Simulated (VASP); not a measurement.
# CmAs (Pm-3m) in VASP: further runs, part 2 of 2

VASP 6.6.1. The steps go on from the part before.

## 4. Single point, PBE, collinear spin (24.31 Å³/atom)

This run uses another cell than the first one, of 24.31 Å³/atom.

File INCAR:

```
SYSTEM = CmAs
  PREC = Accurate
  ENCUT = 520
  EDIFF = 1E-6
  ISMEAR = 0
  SIGMA = 0.05
  LREAL = .FALSE.
  LASPH = .TRUE.
  NELM = 150
  ALGO = Normal
  ISIF = 2
  LWAVE = .FALSE.
  LCHARG = .TRUE.
  ISPIN = 2
  MAGMOM = 7.48 0
  LORBIT = 11
  LMAXMIX = 6
  GGA = PE
  LELF = .TRUE.
  LVHAR = .TRUE.
  NBANDS = 22
```

File KPOINTS:

```
regular mesh
0
G
  10 10 10
  0 0 0
```

File POSCAR:

```
CmAs
1.0
    3.6499232304      0.0000000000      0.0000000000
    0.0000000000      3.6499232304      0.0000000000
    0.0000000000      0.0000000000      3.6499232304
Cm As
1 1
Direct
    0.0000000000      0.0000000000      0.0000000000
    0.5000000000      0.5000000000      0.5000000000
```

Potentials or basis: VASP PAW PBE potentials, release 64 (Cm, As).

Started as:

```console
$ cat potpaw_PBE.64/Cm/POTCAR potpaw_PBE.64/As/POTCAR > POTCAR
$ mpirun -np 1 vasp_std > vasp.out
```

OUTCAR:

```text
SYSTEM = CmAs
   PREC = Accurate
   ENCUT = 520
   EDIFF = 1E-6
   ISMEAR = 0
   LREAL = .FALSE.
   LASPH = .TRUE.
   NELM = 150
   ISIF = 2
   ISPIN = 2
   LORBIT = 11
   GGA = PE

 ion  position               nearest neighbor table
   1  0.000  0.000  0.000-   2 3.16   2 3.16   2 3.16   2 3.16   2 3.16   2 3.16   2 3.16   2 3.16

   2  0.500  0.500  0.500-   1 3.16   1 3.16   1 3.16   1 3.16   1 3.16   1 3.16   1 3.16   1 3.16

  LATTYP: Found a simple cubic cell.
 ALAT       =     3.6499232304
[... 1420 lines left out ...]

 VOLUME and BASIS-vectors are now :
 -----------------------------------------------------------------------------
  energy-cutoff  :      520.00
  volume of cell :       48.62
      direct lattice vectors                 reciprocal lattice vectors
     3.649923230  0.000000000  0.000000000     0.273978365  0.000000000  0.000000000
     0.000000000  3.649923230  0.000000000     0.000000000  0.273978365  0.000000000
     0.000000000  0.000000000  3.649923230     0.000000000  0.000000000  0.273978365

 POSITION                                       TOTAL-FORCE (eV/Angst)
 -----------------------------------------------------------------------------------
      0.00000      0.00000      0.00000         0.000000      0.000000      0.000000
      1.82496      1.82496      1.82496         0.000000      0.000000      0.000000
 -----------------------------------------------------------------------------------
    total drift:                               -0.000000      0.000000     -0.000000

  FREE ENERGIE OF THE ION-ELECTRON SYSTEM (eV)
  ---------------------------------------------------
  free  energy   TOTEN  =       -24.3252266339 eV

  energy  without entropy=      -24.3244382921  energy(sigma->0) =      -24.32483246

 total charge

# of ion       s       p       d       f       tot
--------------------------------------------------
    1        2.166   6.242   0.696   7.044  16.148
    2        1.224   1.538   0.020   0.000   2.782
--------------------------------------------------
tot          3.390   7.780   0.716   7.044  18.930

 magnetization (x)

# of ion       s       p       d       f       tot
--------------------------------------------------
    1        0.040  -0.096   0.228   6.597   6.768
    2       -0.001  -0.119   0.006   0.000  -0.115
--------------------------------------------------
tot          0.039  -0.215   0.234   6.597   6.654
```

stdout:

```text
POSCAR found type information on POSCAR CmAs
 POSCAR found :  2 types and       2 ions
 scaLAPACK will be used
 LDA part: xc-table for (Slater+PW92), standard interpolation
 POSCAR, INCAR and KPOINTS ok, starting setup
 FFT: planning ... GRIDC
 FFT: planning ... GRID_SOFT
 FFT: planning ... GRID
 WAVECAR not read
 entering main loop
```

Wall time 80 s (1 thread of Intel Xeon 6975P-C (Granite Rapids), shared host); peak memory 0.27 GiB.

What came out:

| Property | Result |
| --- | --- |
| Free energy | -24.3252 eV |
| Pressure | -2.6 GPa |
| Band gap on the k mesh | zero (filled and empty bands overlap) |
| Net moment | 6.99 μB per cell |
| Site moments | Cm +6.77; As -0.12 μB |
| Valence electrons inside the program's atomic spheres | Cm 16.15; As 2.78 |

Levels at points of the mesh, in eV from the Fermi level:
Spin up:
| k point | band 12 | band 13 | band 14 | band 15 | band 16 | band 17 | band 18 | band 19 |
| --- | --- | --- | --- | --- | --- | --- | --- | --- |
| (0.00, 0.00, 0.00) | -2.63 | -1.19 | -1.19 | 0.83 | 0.83 | 0.83 | 1.71 | 4.34 |
| (0.50, 0.00, 0.00) | -2.62 | -2.62 | -1.01 | -1.01 | -0.27 | 4.87 | 5.35 | 6.12 |
| (0.50, 0.50, 0.00) | -2.60 | -1.94 | -1.94 | -1.42 | 1.78 | 2.07 | 2.07 | 2.50 |
| (0.50, 0.50, 0.50) | -2.67 | -2.67 | -2.67 | -2.44 | 4.90 | 4.90 | 4.90 | 6.75 |
Spin down:
```csv
k point,band 4,band 5,band 6,band 7,band 8,band 9,band 10,band 11,band 12,band 13
"(0.00, 0.00, 0.00)",-19.00,-11.55,-0.36,-0.36,-0.36,0.06,0.06,0.98,0.98,0.98
"(0.50, 0.00, 0.00)",-18.93,-9.88,-5.15,-0.74,-0.74,0.55,0.83,0.97,0.97,1.01
"(0.50, 0.50, 0.00)",-18.87,-10.10,-2.48,-2.48,-0.26,-0.19,0.91,0.91,1.30,1.30
"(0.50, 0.50, 0.50)",-19.42,-9.16,-3.95,-3.95,-3.95,0.97,0.97,0.97,1.28,1.28
```

Caveat: the magnetic or orbital state may not be the lowest; spin-orbit coupling is left out, which moves the levels of the heavy elements.

## 5. Single point, PBE, collinear spin (25.20 Å³/atom)

This run uses another cell than the first one, of 25.20 Å³/atom.

File INCAR:

```
SYSTEM = CmAs
PREC = Accurate
ENCUT = 520
EDIFF = 1E-6
ISMEAR = 0
SIGMA = 0.05
LREAL = .FALSE.
LASPH = .TRUE.
NELM = 150
ALGO = Normal
ISIF = 2
LWAVE = .FALSE.
LCHARG = .TRUE.
ISPIN = 2
MAGMOM = 7.47 0
LORBIT = 11
LMAXMIX = 6
GGA = PE
LELF = .TRUE.
LVHAR = .TRUE.
NBANDS = 22
```

File KPOINTS:

```
Automatic mesh
0
G
  10 10 10
  0 0 0
```

File POSCAR:

```
CmAs
1.0
    3.6936371142      0.0000000000      0.0000000000
    0.0000000000      3.6936371142      0.0000000000
    0.0000000000      0.0000000000      3.6936371142
Cm As
1 1
Direct
    0.0000000000      0.0000000000      0.0000000000
    0.5000000000      0.5000000000      0.5000000000
```

Started as:

```console
$ cat potpaw_PBE.64/Cm/POTCAR potpaw_PBE.64/As/POTCAR > POTCAR
$ mpirun -np 1 vasp_std > vasp.out
```

Wall time 83 s (1 thread of Intel Xeon 6975P-C (Granite Rapids), shared host); peak memory 0.26 GiB.

The run converged. Its results:

```yaml
Free_energy: -24.2867 eV
Pressure: -4.7 GPa
Band_gap_on_the_k_mesh: zero (filled and empty bands overlap)
Net_moment: 6.99 μB per cell
Site_moments: Cm +6.77; As -0.12 μB
Valence_electrons_inside_the_program's_atomic_spheres: Cm 16.11; As 2.76
```

Levels at points of the mesh, in eV from the Fermi level:
Spin up:
| k point | band 11 | band 12 | band 13 | band 14 | band 15 | band 16 | band 17 | band 18 | band 19 | band 20 |
| --- | --- | --- | --- | --- | --- | --- | --- | --- | --- | --- |
| (0.00, 0.00, 0.00) | -2.91 | -2.69 | -1.08 | -1.08 | 0.75 | 0.75 | 0.75 | 1.41 | 4.21 | 4.21 |
| (0.50, 0.00, 0.00) | -2.75 | -2.69 | -2.69 | -0.95 | -0.95 | -0.21 | 4.71 | 5.15 | 5.82 | 6.16 |
| (0.50, 0.50, 0.00) | -2.71 | -2.67 | -1.98 | -1.98 | -1.38 | 1.68 | 2.06 | 2.06 | 2.37 | 6.27 |
| (0.50, 0.50, 0.50) | -2.90 | -2.74 | -2.74 | -2.74 | -2.53 | 4.71 | 4.71 | 4.71 | 6.48 | 6.48 |
Spin down:
```tsv
k point	band 4	band 5	band 6	band 7	band 8	band 9	band 10	band 11	band 12	band 13
(0.00, 0.00, 0.00)	-19.07	-11.39	-0.36	-0.36	-0.36	0.15	0.15	0.94	0.94	0.94
(0.50, 0.00, 0.00)	-19.00	-9.86	-5.00	-0.70	-0.70	0.55	0.80	0.94	0.94	0.97
(0.50, 0.50, 0.00)	-18.95	-10.01	-2.44	-2.44	-0.24	-0.17	0.87	0.87	1.24	1.24
(0.50, 0.50, 0.50)	-19.45	-9.14	-3.79	-3.79	-3.79	0.93	0.93	0.93	1.21	1.22
```

Caveat: the magnetic or orbital state may not be the lowest; the cell stands under tension; spin-orbit coupling is left out, which moves the levels of the heavy elements.

## 6. Overview

```csv
cell,gap on the mesh (eV),pressure (GPa),moment (μB)
"a = 3.679 Å, 2 atoms",none,-3.9,6.99
"a = 3.659 Å, 2 atoms",none,-3.0,6.99
"a = 3.650 Å, 2 atoms",none,-2.6,6.99
"a = 3.694 Å, 2 atoms",none,-4.7,6.99
```

Alike in all rows: task single point; level PBE; potentials or basis VASP PAW PBE potentials, release 64 (Cm, As); spin collinear; k mesh 10 × 10 × 10; cutoff (eV) 520; smearing gaussian 0.05 eV.

Caveats: the magnetic or orbital state may not be the lowest; spin-orbit coupling is left out, which moves the levels of the heavy elements; the cell stands under tension (at least some runs).

Absolute energies hang on the potentials; compare differences alone.
